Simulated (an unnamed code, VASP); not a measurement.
# One calculation of W, two programs

```
W
1.0
     2.96628    0.00000    0.00000
    -1.48314    2.56887    0.00000
     0.00000    0.00000   12.98640
W
6
Direct
  0.00000 0.00000 0.75000
  0.33333 0.66667 0.91728
  0.66667 0.33333 0.08272
  0.00000 0.00000 0.25000
  0.66667 0.33333 0.41728
  0.33333 0.66667 0.58272
```

Alike in both runs: task relaxation of cell and atoms; functional PBE; k mesh 6 × 6 × 2; occupations gaussian, width 0.1 eV; no spin polarisation.

|  | VASP | unnamed code |
| --- | --- | --- |
| version | VASP 6.6.1 | unnamed code |
| potentials or method | VASP PAW PBE potentials, release 64 (W_sv) | scalar-relativistic, plane waves, PAW |
| plane-wave cutoff (eV) | 600 | 420 |
| valence electrons in the cell | 84 | 84 |

VASP gave:

* gap on the k mesh at the Fermi level, each at its own relaxed structure (eV): none
* relaxed volume (Å³/atom): 16.56
* relaxed length of the cell vector where the two differ most in proportion (Å): 13.042

Q: Estimate the unnamed code's values.

A: gap on the k mesh at the Fermi level, each at its own relaxed structure (eV): none; relaxed volume (Å³/atom): 16.53; relaxed length of the cell vector where the two differ most in proportion (Å): 13.033.

A gap of «none» marks a metal or a gap that the smearing closes.

The k mesh is coarse, so the values compare programs but aren't converged. Neither program's run includes spin-orbit coupling.

Cost of the runs:

- unnamed code: 33 s of wall time on 1 thread of an Intel Xeon at 2.5 GHz (Skylake/Cascade Lake), started by `dft run input.yaml --threads 1 --pin off --max-ram 2560MiB --backend cpu --events-out ev --progress --plain --runs-dir out`.

Each time is that of a single run on a shared host, so it is rough. The unnamed code's time covers its whole relaxation, of 4 steps. The unnamed code was a development build.
